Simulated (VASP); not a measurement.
# WC (P-6m2) in VASP: notebook

WC is run at these levels: PBEsol, LDA, revPBE+D4; tasks: relaxation of shape and atoms at fixed volume, single point.

All numbers are computed with VASP 6.6.1; they aren't measurements. Logs are shortened: lines on timing, memory, paths and dates and some standing lists are left out, and cuts for length are marked.

### 1 The cell of the first run

It takes space group P-6m2 (No. 187, hexagonal). Conventional cell: a = 2.900 Å, b = 2.900 Å, c = 2.826 Å, α = 90.00°, β = 90.00°, γ = 120.00°. Within 2.9 Å of W (site symmetry -6m2) lie 6 C at 2.19 Å and 8 W at 2.83 to 2.90 Å. C (site symmetry -6m2) has 6 W at 2.19 Å and 8 C at 2.83 to 2.90 Å within 2.9 Å.

### 2 Relaxation of shape and atoms at fixed volume, PBEsol (10.29 Å³/atom)

File INCAR:

```
SYSTEM = WC
PREC = Accurate
ENCUT = 600
EDIFF = 1E-7
ISMEAR = 0
SIGMA = 0.05
LREAL = .False.
LASPH = .True.
NELM = 120
ALGO = Normal
ISIF = 4
LWAVE = .False.
LCHARG = .False.
GGA = PS
IBRION = 2
NSW = 60
EDIFFG = -0.01
GGA_COMPAT = .False.
NELMIN = 4
```

File KPOINTS:

```
Automatic mesh
0
Gamma
  10 10 8
  0 0 0
```

File POSCAR:

```
WC
1.0
    2.8996272389      0.0000000000      0.0000000000
   -1.4498136194      2.5111508504      0.0000000000
    0.0000000000      0.0000000000      2.8257288697
W C
1 1
Direct
    0.0000000000      0.0000000000      0.0000000000
    0.6666666667      0.3333333333      0.5000000000
```

Potentials or basis: VASP PAW PBE potentials, release 64 (W_sv, C).

Started as:

```bash
$ cat potpaw_PBE.64/W_sv/POTCAR potpaw_PBE.64/C/POTCAR > POTCAR
$ mpirun -np 1 vasp_std > vasp.out
```

OUTCAR:

```text
SYSTEM = WC
   PREC = Accurate
   ENCUT = 600
   EDIFF = 1E-7
   ISMEAR = 0
   LREAL = .False.
   LASPH = .True.
   NELM = 120
   ISIF = 4
   GGA = PS
   IBRION = 2
   NSW = 60
   EDIFFG = -0.01
   NELMIN = 4

 ion  position               nearest neighbor table
   1  0.000  0.000  0.000-   2 2.19   2 2.19   2 2.19   2 2.19   2 2.19   2 2.19
   2  0.667  0.333  0.500-   1 2.19   1 2.19   1 2.19   1 2.19   1 2.19   1 2.19

  LATTYP: Found a hexagonal cell.
 ALAT       =     2.8996272389
 C/A-ratio  =     0.9745145279

  Lattice vectors:

 A1 = (   2.8996272389,   0.0000000000,   0.0000000000)
 A2 = (  -1.4498136194,   2.5111508504,   0.0000000000)
 A3 = (   0.0000000000,   0.0000000000,   2.8257288697)

Analysis of symmetry for initial positions (statically):
=====================================================================
 Subroutine PRICEL returns:
 Original cell was already a primitive cell.

 Routine SETGRP: Setting up the symmetry group for a
 hexagonal supercell.

 Subroutine GETGRP returns: Found 12 space group operations
 (whereof 12 operations were pure point group operations)
 out of a pool of 24 trial point group operations.

The static configuration has the point symmetry D_3h.

Analysis of symmetry for dynamics (positions and initial velocities):
=====================================================================
 Subroutine PRICEL returns:
 Original cell was already a primitive cell.

 Routine SETGRP: Setting up the symmetry group for a
 hexagonal supercell.

 Subroutine GETGRP returns: Found 12 space group operations
 (whereof 12 operations were pure point group operations)
 out of a pool of 24 trial point group operations.

The dynamic configuration has the point symmetry D_3h.

 Subroutine INISYM returns: Found 12 space group operations
 (whereof 12 operations are pure point group operations),
 and found     1 'primitive' translations

----------------------------------------------------------------------------------------

                                     Primitive cell

  volume of cell :      20.5753

  direct lattice vectors                    reciprocal lattice vectors
     2.899627239  0.000000000  0.000000000     0.344871915  0.199111893  0.000000000
    -1.449813619  2.511150850  0.000000000     0.000000000  0.398223786  0.000000000
     0.000000000  0.000000000  2.825728870     0.000000000  0.000000000  0.353890995

  length of vectors
     2.899627239  2.899627239  2.825728870     0.398223786  0.398223786  0.353890995

  position of ions in fractional coordinates (direct lattice)
     0.000000000  0.000000000  0.000000000
     0.666666667  0.333333333  0.500000000

  ion indices of the primitive-cell ions
   primitive index   ion index
                 1           1
                 2           2

----------------------------------------------------------------------------------------

 KPOINTS: Automatic mesh

Automatic generation of k-mesh.
 Grid dimensions read from file:
 generate k-points for:   10   10    8

 Generating k-lattice:

  Cartesian coordinates                     Fractional coordinates (reciprocal lattice)
     0.034487192  0.019911189  0.000000000     0.100000000 -0.000000000  0.000000000
     0.000000000  0.039822379  0.000000000     0.000000000  0.100000000  0.000000000
     0.000000000  0.000000000  0.044236374     0.000000000  0.000000000  0.125000000

  Length of vectors
     0.039822379  0.039822379  0.044236374

  Shift w.r.t. Gamma in fractional coordinates (k-lattice)
     0.000000000  0.000000000  0.000000000

 Subroutine IBZKPT returns following result:
 ===========================================

 Found     70 irreducible k-points:

 Following reciprocal coordinates:
            Coordinates               Weight
  0.000000  0.000000  0.000000      1.000000
  0.100000 -0.000000  0.000000      6.000000
  0.200000 -0.000000  0.000000      6.000000
  0.300000 -0.000000  0.000000      6.000000
  0.400000 -0.000000  0.000000      6.000000
  0.500000 -0.000000  0.000000      3.000000
[... 16 lines left out ...]
  0.300000  0.100000  0.125000     24.000000
  0.400000  0.100000  0.125000     24.000000
 [... further k-points ...]
   k-points           NKPTS =     70   k-points in BZ     NKDIM =     70   number of bands    NBANDS=     13
   number of dos      NEDOS =    301   number of ions     NIONS =      2
   total plane-waves  NPLWV =  13824
   dimension x,y,z NGX =    24 NGY =   24 NGZ =   24
   dimension x,y,z NGXF=    48 NGYF=   48 NGZF=   48
   ions per type =               1   1
   NGX,Y,Z   is equivalent  to a cutoff of  13.76, 13.76, 14.12 a.u.
   NGXF,Y,Z  is equivalent  to a cutoff of  27.52, 27.52, 28.24 a.u.
 SYSTEM =  WC
   PREC   = accura    normal or accurate (medium, high low for compatibility)
   ISTART =      0    job   : 0-new  1-cont  2-samecut
   ICHARG =      2    charge: 1-file 2-atom 10-const
   ISPIN  =      1    spin polarized calculation?
   LNONCOLLINEAR =      F non collinear calculations
   LSORBIT =      F    spin-orbit coupling
   LASPH  =      T    aspherical Exc in radial PAW
   ENCUT  =  600.0 eV  44.10 Ry    6.64 a.u.   5.79  5.79  5.64*2*pi/ulx,y,z
   NELM   =    120;   NELMIN=  4; NELMDL= -5     # of ELM steps
   EDIFF  = 0.1E-06   stopping-criterion for ELM
   LREAL  =      F    real-space projection
   EDIFFG = -.1E-01   stopping-criterion for IOM
   NSW    =     60    number of steps for IOM
   IBRION =      2    ionic relax: 0-MD 1-quasi-New 2-CG
   NFREE  =      1    steps in history (QN), initial steepest desc. (CG)
   ISIF   =      4    stress and relaxation
   ISYM   =      2    0-nonsym 1-usesym 2-fastsym
   POTIM  = 0.5000    time-step for ionic-motion
   TEBEG  =    0.0;   TEEND  =   0.0 temperature during run
   PSTRESS=    0.0 pullay stress
   NELECT =      18.0000    total number of electrons
   NUPDOWN=      -1.0000    fix difference up-down
   EMIN   =  10.00;   EMAX   =-10.00  energy-range for DOS
   EFERMI =   0.00;   METHOD = LEGACY
   ISMEAR =     0;   SIGMA  =   0.05  broadening in eV -4-tet -1-fermi 0-gaus
   EFERMI_NEDOS =   21; number of points for ismear=-14 and -15
   IALGO  =     38    algorithm
   IMIX   =      4    mixing-type and parameters
     AMIX     =   0.40;   BMIX     =  1.00
     AMIX_MAG =   1.60;   BMIX_MAG =  1.00
  volume/ion in A,a.u.               =      10.29        69.42
  Fermi-wavevector in a.u.,A,eV,Ry     =   1.565731  2.958803 33.354871  2.451514
  Thomas-Fermi vector in A             =   2.668164
   LORBIT       =      0    0 simple, 1 ext, 2 COOP (PROOUT), +10 PAW based schemes
   GGA     = PS    functional components
   LHFCALC =     F    Hartree Fock is set to
   AEXX    =    0.0000 exact exchange contribution
   IVDW    =     0    specifies the selected vdW correction
   LEPSILON=     F    determine dielectric tensor
   LRPA    =     F    only Hartree local field effects (RPA)
 conjugate gradient relaxation of ions
 non-spin polarized calculation
 Gauss-broadening in eV      SIGMA  =   0.05
  energy-cutoff  :      600.00
  volume of cell :       20.58
 maximum number of plane-waves:       701
 NGX is ok and might be reduce to    24

 number of electron      18.0000001 magnetization

 Free energy of the ion-electron system (eV)
  ---------------------------------------------------
  ext. energy  EPLUGINS =         0.00000000
  ---------------------------------------------------
  free energy    TOTEN  =       -23.90549588 eV

  energy without entropy =      -23.90508175  energy(sigma->0) =      -23.90528881

 E-fermi :  11.0782     XC(G=0): -13.9752

 val. band max:       10.8944013153   @ k =   0.1000  -0.0000   0.3750
 cond. band min:      11.0836658501   @ k =   0.5000  -0.0000   0.3750
 fundamental gap:      0.1892645347
 Fermi energy:        11.0781849760

 k-point     1 :       0.0000    0.0000    0.0000
  band No.  band energies     occupation
      1     -62.8581      2.00000
      2     -26.8477      2.00000
      3     -26.7378      2.00000
      4     -26.7378      2.00000
      5      -3.4441      2.00000
      6       6.6768      2.00000
      7       7.6792      2.00000
      8       7.6792      2.00000
      9      11.1821      0.00328
     10      14.3239      0.00000
     11      14.3239      0.00000
     12      16.7605      0.00000
     13      16.7605      0.00000

 k-point     2 :       0.1000   -0.0000    0.0000
  band No.  band energies     occupation
      1     -62.8523      2.00000
      2     -26.8368      2.00000
      3     -26.8227      2.00000
      4     -26.7570      2.00000
      5      -3.1791      2.00000
      6       6.7070      2.00000
      7       7.3839      2.00000
      8       7.9264      2.00000
      9      10.4614      2.00000
     10      14.2290      0.00000
     11      15.1269      0.00000
     12      16.2376      0.00000
     13      16.5764      0.00000

 k-point     3 :       0.2000   -0.0000    0.0000
  band No.  band energies     occupation
      1     -62.8371      2.00000
      2     -27.0399      2.00000
      3     -26.8081      2.00000
      4     -26.8068      2.00000
      5      -2.4509      2.00000
      6       5.9860      2.00000
      7       7.5752      2.00000
      8       8.6041      2.00000
      9       9.2745      2.00000
     10      13.9902      0.00000
     11      15.1914      0.00000
     12      16.1691      0.00000
     13      16.4552      0.00000
[... 305 lines left out ...]
 k-point    23 :       0.3000    0.1000    0.1250
  band No.  band energies     occupation
      1     -62.8017      2.00000
      2     -27.3904      2.00000
      3     -26.9265      2.00000
      4     -26.8631      2.00000
      5      -0.6098      2.00000
      6       4.6788      2.00000
      7       7.0727      2.00000
      8       8.3572      2.00000
      9       9.5733      2.00000
     10      13.0397      0.00000
     11      15.1743      0.00000
     12      16.4844      0.00000
     13      17.7852      0.00000

 k-point    24 :       0.4000    0.1000    0.1250
  band No.  band energies     occupation
      1     -62.7912      2.00000
      2     -27.5192      2.00000
      3     -26.9693      2.00000
      4     -26.8414      2.00000
      5       0.0671      2.00000
      6       4.0914      2.00000
      7       6.7661      2.00000
      8       8.3629      2.00000
      9       9.6615      2.00000
     10      13.8677      0.00000
     11      15.2068      0.00000
     12      16.1371      0.00000
     13      18.0886      0.00000

 [... further k-points ...]

------------------------ aborting loop because EDIFF is reached ----------------------------------------

  FORCE on cell =-STRESS in cart. coord.  units (eV):
  Direction    XX          YY          ZZ          XY          YZ          ZX
  --------------------------------------------------------------------------------------
  -------------------------------------------------------------------------------------
  Total        0.1466732      0.1466732      0.1712431      0.0000000      0.0000000     -0.0000000
  in kB       11.4213087     11.4213087     13.3345466      0.0000000      0.0000000     -0.0000000
  external PRESSURE =      12.0590547 kB  Pullay stress =       0.0000000 kB

 VOLUME and BASIS-vectors are now :
 -----------------------------------------------------------------------------
  energy-cutoff  :      600.00
  volume of cell :       20.58
      direct lattice vectors                 reciprocal lattice vectors
     2.899627239  0.000000000  0.000000000     0.344871915  0.199111893  0.000000000
    -1.449813619  2.511150850  0.000000000     0.000000000  0.398223786  0.000000000
     0.000000000  0.000000000  2.825728870     0.000000000  0.000000000  0.353890995

 POSITION                                       TOTAL-FORCE (eV/Angst)
 -----------------------------------------------------------------------------------
      0.00000      0.00000      0.00000         0.000000     -0.000000      0.000000
      1.44981      0.83705      1.41286        -0.000000      0.000000      0.000000
 -----------------------------------------------------------------------------------
    total drift:                                0.000000     -0.000000      0.000000

  FREE ENERGIE OF THE ION-ELECTRON SYSTEM (eV)
  ---------------------------------------------------
  free  energy   TOTEN  =       -23.9054958799 eV

  energy  without entropy=      -23.9050817490  energy(sigma->0) =      -23.90528881

 reached required accuracy - stopping structural energy minimisation
```

It took 13 s on 1 thread of Intel Xeon 8481C, shared host; peak memory 0.15 GiB.

What came out:

* Free energy: -23.9055 eV
* Pressure after relaxing: 1.2 GPa
* Band gap on the k mesh: zero (bands 9 and 10 overlap by 1.22 eV)

Stress tensor (GPa, compression positive):
```
1.14 0.00 0.00
0.00 1.14 0.00
0.00 0.00 1.33
```

Final structure:
```cif
data_structure
_symmetry_space_group_name_H-M 'P 1'
_symmetry_Int_Tables_number 1
_cell_length_a 2.8996
_cell_length_b 2.8996
_cell_length_c 2.8257
_cell_angle_alpha 90.000
_cell_angle_beta 90.000
_cell_angle_gamma 120.000
_cell_volume 20.58
loop_
_atom_site_label
_atom_site_type_symbol
_atom_site_fract_x
_atom_site_fract_y
_atom_site_fract_z
_atom_site_occupancy
W1 W 0.00000 0.00000 0.00000 1
C1 C 0.66667 0.33333 0.50000 1
```

Caveat: the PAW data sets were made with another functional, which shifts forces and pressure a little; spin-orbit coupling is left out, which moves the levels of the heavy elements.

(Part 1 of 2 ends here.)

The gap in the log of VASP goes by the Fermi energy; the results here count the filled bands.